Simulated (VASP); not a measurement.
# GaGe (F-43m) in VASP: notebook

GaGe is run at these levels: PBE; tasks: single point.

Program: VASP 6.6.1. These are calculated values, not measurements. Logs are shortened: lines on timing, memory, paths and dates and some standing lists are left out, and cuts for length are marked.

## Step 1: The cell of the first run

It takes space group F-43m (No. 216, cubic). Conventional cell: a = 5.981 Å, b = 5.981 Å, c = 5.981 Å, α = 90.00°, β = 90.00°, γ = 90.00°. Within 3.4 Å of Ga (site symmetry -43m) lie 4 Ge at 2.59 Å. Within 3.4 Å of Ge (site symmetry -43m) lie 4 Ga at 2.59 Å.

## Step 2: Single point, PBE (strained)

Input file INCAR:

```
SYSTEM = GaGe
ALGO = Normal
EDIFF = 1E-6
ENCUT = 500
GGA = PE
GGA_COMPAT = .FALSE.
ISIF = 2
ISMEAR = 0
LASPH = .TRUE.
LCHARG = .TRUE.
LELF = .TRUE.
LREAL = .FALSE.
LVHAR = .TRUE.
LWAVE = .FALSE.
NBANDS = 20
NELM = 120
PREC = Accurate
SIGMA = 0.1
```

Input file KPOINTS:

```
k-points
0
G
  12 12 12
  0 0 0
```

Input file POSCAR:

```
GaGe
1.0
    0.0000000000      2.9903431805      2.9903431805
    2.9903431805      0.0000000000      2.9903431805
    2.9903431805      2.9903431805      0.0000000000
Ga Ge
1 1
Direct
    0.7500000000      0.7500000000      0.7500000000
    0.0000000000      0.0000000000      0.0000000000
```

Potentials or basis: VASP PAW PBE potentials, release 64 (Ga_d, Ge_d).

The run is started by

```
> cat potpaw_PBE.64/Ga_d/POTCAR potpaw_PBE.64/Ge_d/POTCAR > POTCAR
> mpirun -np 1 vasp_std > vasp.out
```

OUTCAR:

```text
SYSTEM = GaGe
   EDIFF = 1E-6
   ENCUT = 500
   GGA = PE
   ISIF = 2
   ISMEAR = 0
   LASPH = .TRUE.
   LREAL = .FALSE.
   NELM = 120
   PREC = Accurate

 ion  position               nearest neighbor table
   1  0.750  0.750  0.750-   2 2.59   2 2.59   2 2.59   2 2.59
   2  0.000  0.000  0.000-   1 2.59   1 2.59   1 2.59   1 2.59

  LATTYP: Found a face centered cubic cell.
 ALAT       =     5.9806863610

  Lattice vectors:

 A1 = (   0.0000000000,   2.9903431805,   2.9903431805)
 A2 = (   2.9903431805,   0.0000000000,   2.9903431805)
 A3 = (   2.9903431805,   2.9903431805,   0.0000000000)

Analysis of symmetry for initial positions (statically):
=====================================================================
 Subroutine PRICEL returns:
 Original cell was already a primitive cell.

 Routine SETGRP: Setting up the symmetry group for a
 face centered cubic supercell.

 Subroutine GETGRP returns: Found 24 space group operations
 (whereof 24 operations were pure point group operations)
 out of a pool of 48 trial point group operations.

The static configuration has the point symmetry T_d .

Analysis of symmetry for dynamics (positions and initial velocities):
=====================================================================
 Subroutine PRICEL returns:
 Original cell was already a primitive cell.

 Routine SETGRP: Setting up the symmetry group for a
 face centered cubic supercell.

 Subroutine GETGRP returns: Found 24 space group operations
 (whereof 24 operations were pure point group operations)
 out of a pool of 48 trial point group operations.

The dynamic configuration has the point symmetry T_d .

 Subroutine INISYM returns: Found 24 space group operations
 (whereof 24 operations are pure point group operations),
 and found     1 'primitive' translations

----------------------------------------------------------------------------------------

                                     Primitive cell

  volume of cell :      53.4802

  direct lattice vectors                    reciprocal lattice vectors
     0.000000000  2.990343181  2.990343181    -0.167204889  0.167204889  0.167204889
     2.990343181  0.000000000  2.990343181     0.167204889 -0.167204889  0.167204889
     2.990343181  2.990343181  0.000000000     0.167204889  0.167204889 -0.167204889

  length of vectors
     4.228983882  4.228983882  4.228983882     0.289607363  0.289607363  0.289607363

  position of ions in fractional coordinates (direct lattice)
     0.750000000  0.750000000  0.750000000
     0.000000000  0.000000000  0.000000000

  ion indices of the primitive-cell ions
   primitive index   ion index
                 1           1
                 2           2

----------------------------------------------------------------------------------------

 KPOINTS: k-points

Automatic generation of k-mesh.
 Grid dimensions read from file:
 generate k-points for:   12   12   12

 Generating k-lattice:

  Cartesian coordinates                     Fractional coordinates (reciprocal lattice)
    -0.013933741  0.013933741  0.013933741     0.083333333  0.000000000  0.000000000
     0.013933741 -0.013933741  0.013933741     0.000000000  0.083333333  0.000000000
     0.013933741  0.013933741 -0.013933741     0.000000000  0.000000000  0.083333333

  Length of vectors
     0.024133947  0.024133947  0.024133947

  Shift w.r.t. Gamma in fractional coordinates (k-lattice)
     0.000000000  0.000000000  0.000000000

 Subroutine IBZKPT returns following result:
 ===========================================

 Found     72 irreducible k-points:

 Following reciprocal coordinates:
            Coordinates               Weight
  0.000000  0.000000  0.000000      1.000000
  0.083333  0.000000  0.000000      8.000000
  0.166667  0.000000  0.000000      8.000000
  0.250000  0.000000  0.000000      8.000000
  0.333333  0.000000  0.000000      8.000000
  0.416667  0.000000  0.000000      8.000000
[... 16 lines left out ...]
  0.500000  0.166667  0.000000     24.000000
 -0.416667  0.166667  0.000000     24.000000
 [... further k-points ...]
   k-points           NKPTS =     72   k-points in BZ     NKDIM =     72   number of bands    NBANDS=     20
   number of dos      NEDOS =    301   number of ions     NIONS =      2
   total plane-waves  NPLWV =  32768
   dimension x,y,z NGX =    32 NGY =   32 NGZ =   32
   dimension x,y,z NGXF=    64 NGYF=   64 NGZF=   64
   ions per type =               1   1
   NGX,Y,Z   is equivalent  to a cutoff of  12.58, 12.58, 12.58 a.u.
   NGXF,Y,Z  is equivalent  to a cutoff of  25.16, 25.16, 25.16 a.u.
 SYSTEM =  GaGe
   PREC   = accura    normal or accurate (medium, high low for compatibility)
   ISTART =      0    job   : 0-new  1-cont  2-samecut
   ICHARG =      2    charge: 1-file 2-atom 10-const
   ISPIN  =      1    spin polarized calculation?
   LNONCOLLINEAR =      F non collinear calculations
   LSORBIT =      F    spin-orbit coupling
   LASPH  =      T    aspherical Exc in radial PAW
   ENCUT  =  500.0 eV  36.75 Ry    6.06 a.u.   7.71  7.71  7.71*2*pi/ulx,y,z
   NELM   =    120;   NELMIN=  2; NELMDL= -5     # of ELM steps
   EDIFF  = 0.1E-05   stopping-criterion for ELM
   LREAL  =      F    real-space projection
   EDIFFG = 0.1E-04   stopping-criterion for IOM
   NSW    =      0    number of steps for IOM
   IBRION =     -1    ionic relax: 0-MD 1-quasi-New 2-CG
   NFREE  =      0    steps in history (QN), initial steepest desc. (CG)
   ISIF   =      2    stress and relaxation
   ISYM   =      2    0-nonsym 1-usesym 2-fastsym
   POTIM  = 0.5000    time-step for ionic-motion
   TEBEG  =    0.0;   TEEND  =   0.0 temperature during run
   PSTRESS=    0.0 pullay stress
   NELECT =      27.0000    total number of electrons
   NUPDOWN=      -1.0000    fix difference up-down
   EMIN   =  10.00;   EMAX   =-10.00  energy-range for DOS
   EFERMI =   0.00;   METHOD = LEGACY
   ISMEAR =     0;   SIGMA  =   0.10  broadening in eV -4-tet -1-fermi 0-gaus
   EFERMI_NEDOS =   21; number of points for ismear=-14 and -15
   IALGO  =     38    algorithm
   IMIX   =      4    mixing-type and parameters
     AMIX     =   0.40;   BMIX     =  1.00
     AMIX_MAG =   1.60;   BMIX_MAG =  1.00
  volume/ion in A,a.u.               =      26.74       180.45
  Fermi-wavevector in a.u.,A,eV,Ry     =   1.303562  2.463375 23.120028  1.699274
  Thomas-Fermi vector in A             =   2.434556
   LORBIT       =      0    0 simple, 1 ext, 2 COOP (PROOUT), +10 PAW based schemes
   GGA     = PE    functional components
   LHFCALC =     F    Hartree Fock is set to
   AEXX    =    0.0000 exact exchange contribution
   IVDW    =     0    specifies the selected vdW correction
   LEPSILON=     F    determine dielectric tensor
   LRPA    =     F    only Hartree local field effects (RPA)
 non-spin polarized calculation
 Gauss-broadening in eV      SIGMA  =   0.10
  energy-cutoff  :      500.00
  volume of cell :       53.48
 maximum number of plane-waves:      1380
   NGX = 15   NGY = 15   NGZ = 15

 number of electron      27.0000027 magnetization

 Free energy of the ion-electron system (eV)
  ---------------------------------------------------
  ext. energy  EPLUGINS =         0.00000000
  ---------------------------------------------------
  free energy    TOTEN  =        -7.03502239 eV

  energy without entropy =       -7.02713128  energy(sigma->0) =       -7.03107683

 E-fermi :   2.3888     XC(G=0):  -9.1310

 val. band max:        2.3615533134   @ k =   0.0833   0.0833   0.0000
 cond. band min:       2.3913217039   @ k =  -0.2500   0.2500   0.0833
 fundamental gap:      0.0297683905
 Fermi energy:         2.3888047413

 k-point     1 :       0.0000    0.0000    0.0000
  band No.  band energies     occupation
      1     -21.5711      2.00000
      2     -21.5711      2.00000
      3     -21.5711      2.00000
      4     -21.5568      2.00000
      5     -21.5568      2.00000
      6     -11.9077      2.00000
[... 12 lines left out ...]
     19       9.7081      0.00000
     20      12.7422      0.00000

 k-point     2 :       0.0833    0.0000    0.0000
  band No.  band energies     occupation
      1     -21.5711      2.00000
      2     -21.5710      2.00000
      3     -21.5710      2.00000
      4     -21.5568      2.00000
      5     -21.5568      2.00000
      6     -11.9089      2.00000
[... 12 lines left out ...]
     19      10.1496      0.00000
     20      12.1908      0.00000

 k-point     3 :       0.1667    0.0000    0.0000
  band No.  band energies     occupation
      1     -21.5710      2.00000
      2     -21.5706      2.00000
      3     -21.5706      2.00000
      4     -21.5567      2.00000
      5     -21.5567      2.00000
      6     -11.9122      2.00000
[... 12 lines left out ...]
     19      11.0396      0.00000
     20      11.6734      0.00000

 k-point     4 :       0.2500    0.0000    0.0000
  band No.  band energies     occupation
      1     -21.5710      2.00000
      2     -21.5702      2.00000
      3     -21.5702      2.00000
      4     -21.5566      2.00000
      5     -21.5566      2.00000
      6     -11.9168      2.00000
[... 12 lines left out ...]
     19      11.2217      0.00000
     20      11.6482      0.00000

 k-point     5 :       0.3333    0.0000    0.0000
  band No.  band energies     occupation
      1     -21.5710      2.00000
      2     -21.5698      2.00000
      3     -21.5698      2.00000
      4     -21.5564      2.00000
      5     -21.5564      2.00000
      6     -11.9214      2.00000
[... 12 lines left out ...]
     19      11.0282      0.00000
     20      12.2158      0.00000
[... 353 lines left out ...]
      6     -11.9247      2.00000
[... 12 lines left out ...]
     19      11.4772      0.00000
     20      12.8408      0.00000

 k-point    22 :       0.4167    0.1667    0.0000
  band No.  band energies     occupation
      1     -21.5714      2.00000
      2     -21.5693      2.00000
      3     -21.5689      2.00000
      4     -21.5569      2.00000
      5     -21.5558      2.00000
      6     -11.9272      2.00000
[... 12 lines left out ...]
     19      12.3967      0.00000
     20      13.1829      0.00000

 k-point    23 :       0.5000    0.1667    0.0000
  band No.  band energies     occupation
      1     -21.5710      2.00000
      2     -21.5693      2.00000
      3     -21.5688      2.00000
      4     -21.5567      2.00000
      5     -21.5558      2.00000
      6     -11.9284      2.00000
[... 12 lines left out ...]
     19      12.3080      0.00000
     20      13.7595      0.00000

 k-point    24 :      -0.4167    0.1667    0.0000
  band No.  band energies     occupation
      1     -21.5707      2.00000
      2     -21.5694      2.00000
      3     -21.5689      2.00000
      4     -21.5565      2.00000
      5     -21.5561      2.00000
      6     -11.9279      2.00000
[... 12 lines left out ...]
     19      11.8657      0.00000
     20      12.8399      0.00000

 [... further k-points ...]
[... 5 lines left out ...]
  --------------------------------------------------------------------------------------
  -------------------------------------------------------------------------------------
  Total       -1.1892757     -1.1892757     -1.1892757      0.0000000      0.0000000     -0.0000000
  in kB      -35.6287036    -35.6287036    -35.6287036      0.0000000      0.0000000     -0.0000000
  external PRESSURE =     -35.6287036 kB  Pullay stress =       0.0000000 kB

 VOLUME and BASIS-vectors are now :
 -----------------------------------------------------------------------------
  energy-cutoff  :      500.00
  volume of cell :       53.48
      direct lattice vectors                 reciprocal lattice vectors
     0.000000000  2.990343181  2.990343181    -0.167204889  0.167204889  0.167204889
     2.990343181  0.000000000  2.990343181     0.167204889 -0.167204889  0.167204889
     2.990343181  2.990343181  0.000000000     0.167204889  0.167204889 -0.167204889

 POSITION                                       TOTAL-FORCE (eV/Angst)
 -----------------------------------------------------------------------------------
      4.48551      4.48551      4.48551         0.000000      0.000000      0.000000
      0.00000      0.00000      0.00000        -0.000000     -0.000000     -0.000000
 -----------------------------------------------------------------------------------
    total drift:                                0.000001      0.000001      0.000001

  FREE ENERGIE OF THE ION-ELECTRON SYSTEM (eV)
  ---------------------------------------------------
  free  energy   TOTEN  =        -7.0350223866 eV

  energy  without entropy=       -7.0271312769  energy(sigma->0) =       -7.03107683
```

It took 58 s on 1 thread of Intel Xeon 8481C, shared host; peak memory 0.22 GiB.

Results:

```yaml
Free_energy: -7.0350 eV
Pressure: -3.6 GPa
Band_gap_on_the_k_mesh: zero (an odd number of electrons rules out a gap without spin polarisation)
```

Caveat: the cell differs from its parent crystal (strained); the cell stands under tension; an odd number of electrons without spin polarisation forces a metal; a magnetic or distorted state may lie lower.

## Step 3: Single point, PBE (strained)

Input file INCAR:

```
PREC = Accurate ; ENCUT = 500
EDIFF = 1E-6 ; ISMEAR = 0
SIGMA = 0.1 ; LREAL = False
LASPH = True ; NELM = 120
ALGO = Normal ; ISIF = 2
LWAVE = False ; LCHARG = False
GGA = PE ; NBANDS = 20
GGA_COMPAT = False
```

Input file KPOINTS:

```
regular mesh
0
Gamma
  12 12 12
```

Input file POSCAR:

```
GaGe
1.0
    0.0000000000      2.9529899713      2.9529899713
    2.9529899713      0.0000000000      2.9529899713
    2.9529899713      2.9529899713      0.0000000000
Ga Ge
1 1
Direct
    0.7500000000      0.7500000000      0.7500000000
    0.0000000000      0.0000000000      0.0000000000
```

Potentials or basis: VASP PAW PBE potentials, release 64 (Ga_d, Ge_d).

The run is started by

```
> cat potpaw_PBE.64/Ga_d/POTCAR potpaw_PBE.64/Ge_d/POTCAR > POTCAR
> mpirun -np 1 vasp_std > vasp.out
```

Wall time 61 s (1 thread of Intel Xeon 8481C, shared host); peak memory 0.21 GiB.

It converged, with:

```yaml
Free_energy: -7.0713 eV
Pressure: -2.4 GPa
Band_gap_on_the_k_mesh: zero (an odd number of electrons rules out a gap without spin polarisation)
```

Levels at points of the mesh, in eV from the Fermi level:
| k point | band 11 | band 12 | band 13 | band 14 | band 15 | band 16 | band 17 | band 18 |
| --- | --- | --- | --- | --- | --- | --- | --- | --- |
| (0.00, 0.00, 0.00) | -10.21 | 1.55 | 1.60 | 1.60 | 1.60 | 4.27 | 4.27 | 4.27 |
| (0.50, 0.00, 0.00) | -8.40 | -5.17 | 0.38 | 0.38 | 1.83 | 5.25 | 5.25 | 8.10 |
| (0.50, 0.50, 0.00) | -7.42 | -5.65 | -1.14 | -1.14 | 2.34 | 2.40 | 10.51 | 10.51 |

Caveat: the cell differs from its parent crystal (strained); an odd number of electrons without spin polarisation forces a metal; a magnetic or distorted state may lie lower.

## Step 4: Single point, PBE

This run uses another cell than the first one, of 26.24 Å³/atom.

Input file INCAR:

```
SYSTEM = GaGe
ALGO = Normal
EDIFF = 1E-6
ENCUT = 500
GGA = PE
GGA_COMPAT = .FALSE.
ISIF = 2
ISMEAR = 0
LASPH = .TRUE.
LCHARG = .FALSE.
LREAL = .FALSE.
LWAVE = .FALSE.
NBANDS = 20
NELM = 120
PREC = Accurate
SIGMA = 0.1
```

Input file KPOINTS:

```
k-points
0
G
  12 12 12
  0 0 0
```

Input file POSCAR:

```
GaGe
1.0
    0.0000000000      2.9715071945      2.9715071945
    2.9715071945      0.0000000000      2.9715071945
    2.9715071945      2.9715071945      0.0000000000
Ga Ge
1 1
Direct
    0.7500000000      0.7500000000      0.7500000000
    0.0000000000      0.0000000000      0.0000000000
```

The run is started by

```
> cat potpaw_PBE.64/Ga_d/POTCAR potpaw_PBE.64/Ge_d/POTCAR > POTCAR
> mpirun -np 1 vasp_std > vasp.out
```

Run time: 35 s. Hardware: 1 thread of Intel Xeon 8481C, shared host; peak memory 0.22 GiB.

Results (log left out):

* Free energy: -7.0553 eV
* Pressure: -3.0 GPa
* Band gap on the k mesh: zero (an odd number of electrons rules out a gap without spin polarisation)

Levels at points of the mesh, in eV from the Fermi level:
```csv
k point,band 11,band 12,band 13,band 14,band 15,band 16,band 17,band 18
"(0.00, 0.00, 0.00)",-10.11,1.37,1.57,1.57,1.57,4.23,4.23,4.23
"(0.50, 0.00, 0.00)",-8.35,-5.12,0.37,0.37,1.75,5.20,5.20,8.05
"(0.50, 0.50, 0.00)",-7.40,-5.61,-1.12,-1.12,2.33,2.38,10.34,10.34
```

Caveat: the cell stands under tension; an odd number of electrons without spin polarisation forces a metal; a magnetic or distorted state may lie lower.

## Step 5: Overview

```csv
cell,gap on the mesh (eV),pressure (GPa)
"a = 4.229 Å, angles 60.0°, 2 atoms",none,-3.6
"a = 4.176 Å, angles 60.0°, 2 atoms",none,-2.4
"a = 4.202 Å, angles 60.0°, 2 atoms",none,-3.0
```

Alike in all rows: task single point; level PBE; potentials or basis VASP PAW PBE potentials, release 64 (Ga_d, Ge_d); no spin polarisation; k mesh 12 × 12 × 12; cutoff (eV) 500; smearing gaussian 0.1 eV.

Caveats: an odd number of electrons without spin polarisation forces a metal; a magnetic or distorted state may lie lower; the cell stands under tension (at least some runs).

Absolute energies hang on the potentials; compare differences alone.

The gap in the log of VASP goes by the Fermi energy; the results here count the filled bands.